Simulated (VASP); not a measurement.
# Al6CoRu5 in VASP: single point with PBE

Aim: the single point of Al6CoRu5 with PBE.

Program: VASP 6.6.1. These are calculated values, not measurements. Logs are shortened: lines on timing, memory, paths and dates and some standing lists are left out, and cuts for length are marked.

## 1. The cell of the first run

The typed cell holds 12 atoms: a = 2.985 Å, b = 2.986 Å, c = 17.886 Å, α = 89.99°, β = 90.00°, γ = 90.00°.

## 2. Single point, PBE

Contents of INCAR:

```
SYSTEM = Al6CoRu5
  ALGO = Normal
  EDIFF = 1E-6
  ENCUT = 600
  GGA = PE
  GGA_COMPAT = .FALSE.
  ISIF = 2
  ISMEAR = 0
  LASPH = .TRUE.
  LCHARG = .TRUE.
  LELF = .TRUE.
  LREAL = .FALSE.
  LVHAR = .TRUE.
  LWAVE = .FALSE.
  NBANDS = 60
  NELM = 120
  PREC = Accurate
  SIGMA = 0.2
```

Contents of KPOINTS:

```
k-points
0
G
  8 8 2
  0 0 0
```

Contents of POSCAR:

```
Al6CoRu5
1.0
    2.9851544385      0.0001055509      0.0000770199
    0.0001002710      2.9859049341      0.0001703836
    0.0004240440      0.0006602661     17.8861329886
Al Co Ru
6 1 5
Direct
    1.0000232737     -0.0001308010      0.9209253654
    0.9999010361      0.0001515800      0.0790609394
   -0.0000379590      1.0000720355      0.2459331033
    0.0000757580      1.0000574844      0.4153813812
    0.0000738198      0.9999471134      0.5846276132
    0.0000277801      0.9998663102      0.7540661742
    0.4998218110      0.5000355193     -0.0000107377
    0.4998797793      0.5001157789      0.1611820916
    0.5000664019      0.5000929944      0.3308695017
    0.5000731563      0.5000135928      0.5000082352
    0.5000604069      0.4998864016      0.6691402618
    0.5000347359      0.4998919906      0.8388160708
```

Potentials or basis: VASP PAW PBE potentials, release 64 (Al, Co, Ru_pv).

Run with:

```sh
$ cat potpaw_PBE.64/Al/POTCAR potpaw_PBE.64/Co/POTCAR potpaw_PBE.64/Ru_pv/POTCAR > POTCAR
$ mpirun -np 1 vasp_std > vasp.out
```

OUTCAR:

```text
SYSTEM = Al6CoRu5
   EDIFF = 1E-6
   ENCUT = 600
   GGA = PE
   ISIF = 2
   ISMEAR = 0
   LASPH = .TRUE.
   LREAL = .FALSE.
   NELM = 120
   PREC = Accurate

 ion  position               nearest neighbor table
   1  0.000  1.000  0.921-   7 2.54   7 2.54   7 2.54   7 2.54  12 2.57  12 2.57  12 2.57  12 2.57
                             2 2.83   6 2.98
   2  1.000  0.000  0.079-   7 2.54   7 2.54   7 2.54   7 2.54   8 2.57   8 2.57   8 2.57   8 2.57
                             1 2.83   3 2.98
   3  1.000  0.000  0.246-   8 2.60   8 2.60   8 2.60   8 2.60   9 2.60   9 2.60   9 2.60   9 2.60
                             2 2.98   4 3.03
   4  0.000  0.000  0.415-   9 2.60   9 2.60   9 2.60   9 2.60  10 2.60  10 2.60  10 2.60  10 2.60
                             5 3.03   3 3.03
   5  0.000  1.000  0.585-  11 2.60  11 2.60  11 2.60  11 2.60  10 2.60  10 2.60  10 2.60  10 2.60
                             4 3.03   6 3.03
   6  0.000  1.000  0.754-  12 2.60  12 2.60  12 2.60  12 2.60  11 2.60  11 2.60  11 2.60  11 2.60
                             1 2.98   5 3.03
   7  0.500  0.500  1.000-   1 2.54   2 2.54   2 2.54   1 2.54   1 2.54   2 2.54   2 2.54   1 2.54
                            12 2.88   8 2.88
   8  0.500  0.500  0.161-   2 2.57   2 2.57   2 2.57   2 2.57   3 2.60   3 2.60   3 2.60   3 2.60
                             7 2.88   9 3.04
   9  0.500  0.500  0.331-   4 2.60   4 2.60   4 2.60   4 2.60   3 2.60   3 2.60   3 2.60   3 2.60
                            10 3.03   8 3.04
  10  0.500  0.500  0.500-   5 2.60   4 2.60   5 2.60   5 2.60   4 2.60   5 2.60   4 2.60   4 2.60
                            11 3.03   9 3.03
  11  0.500  0.500  0.669-   5 2.60   5 2.60   5 2.60   5 2.60   6 2.60   6 2.60   6 2.60   6 2.60
                            10 3.03  12 3.03
  12  0.500  0.500  0.839-   1 2.57   1 2.57   1 2.57   1 2.57   6 2.60   6 2.60   6 2.60   6 2.60
                             7 2.88  11 3.03

  LATTYP: Found a base centered monoclinic cell.
 ALAT       =    36.0201661550
 B/A-ratio  =     0.1172129815
 C/A-ratio  =     0.4965588701
 COS(beta)  =    -0.9931058466

  Lattice vectors:

 A1 = (   2.9847303945,  -0.0005547152, -17.8860559687)
 A2 = (  -0.0003237730,   2.9852446680, -17.8859626050)
 A3 = (   0.0004240440,   0.0006602661,  17.8861329886)

Analysis of symmetry for initial positions (statically):
=====================================================================
 Subroutine PRICEL returns:
 Original cell was already a primitive cell.

 Routine SETGRP: Setting up the symmetry group for a
 base centered monoclinic supercell.

 Subroutine GETGRP returns: Found  1 space group operations
 (whereof  1 operations were pure point group operations)
 out of a pool of  4 trial point group operations.

The static configuration has the point symmetry C_1 .

Analysis of symmetry for dynamics (positions and initial velocities):
=====================================================================
 Subroutine PRICEL returns:
 Original cell was already a primitive cell.

 Routine SETGRP: Setting up the symmetry group for a
 base centered monoclinic supercell.

 Subroutine GETGRP returns: Found  1 space group operations
 (whereof  1 operations were pure point group operations)
 out of a pool of  4 trial point group operations.

The dynamic configuration has the point symmetry C_1 .

 Subroutine INISYM returns: Found  1 space group operations
 (whereof  1 operations are pure point group operations),
 and found     1 'primitive' translations

----------------------------------------------------------------------------------------

                                     Primitive cell

  volume of cell :     159.4260

  direct lattice vectors                    reciprocal lattice vectors
     2.985154438  0.000105551  0.000077020     0.334991044 -0.000011249 -0.000007942
     0.000100271  2.985904934  0.000170384    -0.000011842  0.334906846 -0.000012363
     0.000424044  0.000660266 17.886132989    -0.000001442 -0.000003190  0.055909234

  length of vectors
     2.985154441  2.985904941 17.886133006     0.334991044  0.334906846  0.055909235

  position of ions in fractional coordinates (direct lattice)
     0.000023274  0.999869199  0.920925365
     0.999901036  0.000151580  0.079060939
     0.999962041  0.000072035  0.245933103
     0.000075758  0.000057484  0.415381381
     0.000073820  0.999947113  0.584627613
     0.000027780  0.999866310  0.754066174
     0.499821811  0.500035519  0.999989262
     0.499879779  0.500115779  0.161182092
     0.500066402  0.500092994  0.330869502
     0.500073156  0.500013593  0.500008235
[... 32 lines left out ...]

  Length of vectors
     0.041873881  0.041863356  0.027954617

  Shift w.r.t. Gamma in fractional coordinates (k-lattice)
     0.000000000  0.000000000  0.000000000

 Subroutine IBZKPT returns following result:
 ===========================================

 Found     68 irreducible k-points:

 Following reciprocal coordinates:
            Coordinates               Weight
  0.000000  0.000000  0.000000      1.000000
  0.125000 -0.000000  0.000000      2.000000
  0.250000 -0.000000  0.000000      2.000000
  0.375000 -0.000000  0.000000      2.000000
  0.500000 -0.000000  0.000000      1.000000
 -0.000000  0.125000  0.000000      2.000000
[... 16 lines left out ...]
  0.125000  0.375000  0.000000      2.000000
  0.250000  0.375000  0.000000      2.000000
 [... further k-points ...]
   k-points           NKPTS =     68   k-points in BZ     NKDIM =     68   number of bands    NBANDS=     60
   number of dos      NEDOS =    301   number of ions     NIONS =     12
   total plane-waves  NPLWV =  82944
   dimension x,y,z NGX =    24 NGY =   24 NGZ =  144
   dimension x,y,z NGXF=    48 NGYF=   48 NGZF=  288
   ions per type =               6   1   5
   NGX,Y,Z   is equivalent  to a cutoff of  13.37, 13.36, 13.38 a.u.
   NGXF,Y,Z  is equivalent  to a cutoff of  26.73, 26.72, 26.77 a.u.
 SYSTEM =  Al6CoRu5
   PREC   = accura    normal or accurate (medium, high low for compatibility)
   ISTART =      0    job   : 0-new  1-cont  2-samecut
   ICHARG =      2    charge: 1-file 2-atom 10-const
   ISPIN  =      1    spin polarized calculation?
   LNONCOLLINEAR =      F non collinear calculations
   LSORBIT =      F    spin-orbit coupling
   LASPH  =      T    aspherical Exc in radial PAW
   ENCUT  =  600.0 eV  44.10 Ry    6.64 a.u.   5.96  5.96 35.72*2*pi/ulx,y,z
   NELM   =    120;   NELMIN=  2; NELMDL= -5     # of ELM steps
   EDIFF  = 0.1E-05   stopping-criterion for ELM
   LREAL  =      F    real-space projection
   EDIFFG = 0.1E-04   stopping-criterion for IOM
   NSW    =      0    number of steps for IOM
   IBRION =     -1    ionic relax: 0-MD 1-quasi-New 2-CG
   NFREE  =      0    steps in history (QN), initial steepest desc. (CG)
   ISIF   =      2    stress and relaxation
   ISYM   =      2    0-nonsym 1-usesym 2-fastsym
   POTIM  = 0.5000    time-step for ionic-motion
   TEBEG  =    0.0;   TEEND  =   0.0 temperature during run
   PSTRESS=    0.0 pullay stress
   NELECT =      97.0000    total number of electrons
   NUPDOWN=      -1.0000    fix difference up-down
   EMIN   =  10.00;   EMAX   =-10.00  energy-range for DOS
   EFERMI =   0.00;   METHOD = LEGACY
   ISMEAR =     0;   SIGMA  =   0.20  broadening in eV -4-tet -1-fermi 0-gaus
   EFERMI_NEDOS =   21; number of points for ismear=-14 and -15
   IALGO  =     38    algorithm
   IMIX   =      4    mixing-type and parameters
     AMIX     =   0.40;   BMIX     =  1.00
     AMIX_MAG =   1.60;   BMIX_MAG =  1.00
  volume/ion in A,a.u.               =      13.29        89.65
  Fermi-wavevector in a.u.,A,eV,Ry     =   1.387221  2.621468 26.182809  1.924382
  Thomas-Fermi vector in A             =   2.511463
   LORBIT       =      0    0 simple, 1 ext, 2 COOP (PROOUT), +10 PAW based schemes
   GGA     = PE    functional components
   LHFCALC =     F    Hartree Fock is set to
   AEXX    =    0.0000 exact exchange contribution
   IVDW    =     0    specifies the selected vdW correction
   LEPSILON=     F    determine dielectric tensor
   LRPA    =     F    only Hartree local field effects (RPA)
 non-spin polarized calculation
 Gauss-broadening in eV      SIGMA  =   0.20
  energy-cutoff  :      600.00
  volume of cell :      159.43
 maximum number of plane-waves:      5374
   NGX = 11   NGY = 11   NGZ = 71

 number of electron      96.9999978 magnetization

 Free energy of the ion-electron system (eV)
  ---------------------------------------------------
  ext. energy  EPLUGINS =         0.00000000
  ---------------------------------------------------
  free energy    TOTEN  =       -83.22980459 eV

  energy without entropy =      -83.02865816  energy(sigma->0) =      -83.12923137

 E-fermi :  10.4651     XC(G=0): -12.4418

 val. band max:       10.4385359239   @ k =  -0.0000   0.0000   0.5000
 cond. band min:      10.4693024263   @ k =   0.5000   0.1250   0.5000
 fundamental gap:      0.0307665025
 Fermi energy:        10.4650815667

 k-point     1 :       0.0000    0.0000    0.0000
  band No.  band energies     occupation
      1     -31.4882      2.00000
      2     -31.4444      2.00000
      3     -31.4011      2.00000
      4     -31.3532      2.00000
      5     -31.3263      2.00000
      6     -31.3151      2.00000
[... 1501 lines left out ...]
     59      15.4763      0.00000
     60      15.6706      0.00000

 [... further k-points ...]

------------------------ aborting loop because EDIFF is reached ----------------------------------------

  FORCE on cell =-STRESS in cart. coord.  units (eV):
  Direction    XX          YY          ZZ          XY          YZ          ZX
  --------------------------------------------------------------------------------------
  -------------------------------------------------------------------------------------
  Total        0.0443161      0.0055770     -0.0072847     -0.0087413     -0.0100322     -0.0066660
  in kB        0.4453619      0.0560474     -0.0732089     -0.0878469     -0.1008206     -0.0669909
  external PRESSURE =       0.1427334 kB  Pullay stress =       0.0000000 kB

 VOLUME and BASIS-vectors are now :
 -----------------------------------------------------------------------------
  energy-cutoff  :      600.00
  volume of cell :      159.43
      direct lattice vectors                 reciprocal lattice vectors
     2.985154438  0.000105551  0.000077020     0.334991044 -0.000011249 -0.000007942
     0.000100271  2.985904934  0.000170384    -0.000011842  0.334906846 -0.000012363
     0.000424044  0.000660266 17.886132989    -0.000001442 -0.000003190  0.055909234

 POSITION                                       TOTAL-FORCE (eV/Angst)
 -----------------------------------------------------------------------------------
      0.00056      2.98612     16.47196        -0.001595      0.001559      0.009396
      2.98489      0.00061      1.41417        -0.000630     -0.001373     -0.008734
      2.98515      0.00048      4.39887         0.000233      0.000732     -0.002819
      0.00040      0.00045      7.42957        -0.000189     -0.000137      0.000143
      0.00057      2.98613     10.45690        -0.000179      0.000082      0.000360
      0.00050      2.98600     13.48750         0.000454      0.000559      0.003372
      1.49252      1.49377     17.88606         0.002393     -0.000447      0.001179
      1.49234      1.49346      2.88305         0.001316     -0.000226      0.002311
      1.49297      1.49350      5.91810        -0.001208     -0.000647      0.002267
      1.49306      1.49338      8.94334         0.000029     -0.000317     -0.000811
      1.49309      1.49311     11.96846        -0.000207      0.000568     -0.003294
      1.49309      1.49324     15.00330        -0.000417     -0.000351     -0.003369
 -----------------------------------------------------------------------------------
    total drift:                               -0.000007     -0.000002     -0.000034

  FREE ENERGIE OF THE ION-ELECTRON SYSTEM (eV)
  ---------------------------------------------------
  free  energy   TOTEN  =       -83.2298045888 eV

  energy  without entropy=      -83.0286581611  energy(sigma->0) =      -83.12923137
```

It took 38 min on 1 thread of Intel Xeon 8259CL, shared host; peak memory 0.71 GiB.

Results:

```yaml
Free_energy: -83.2298 eV
Pressure: 0.0 GPa
Largest_force: 0.010 eV/Å
Band_gap_on_the_k_mesh: zero (an odd number of electrons rules out a gap without spin polarisation)
```

Forces in eV/Å, atoms in the order of the input:
```
Al  -0.002  0.002  0.009
Al  -0.001 -0.001 -0.009
Al   0.000  0.001 -0.003
Al   0.000  0.000  0.000
Al   0.000  0.000  0.000
Al   0.000  0.001  0.003
Co   0.002  0.000  0.001
Ru   0.001  0.000  0.002
Ru  -0.001 -0.001  0.002
Ru   0.000  0.000 -0.001
Ru   0.000  0.001 -0.003
Ru   0.000  0.000 -0.003
```

Caveat: the run has no spin polarisation.
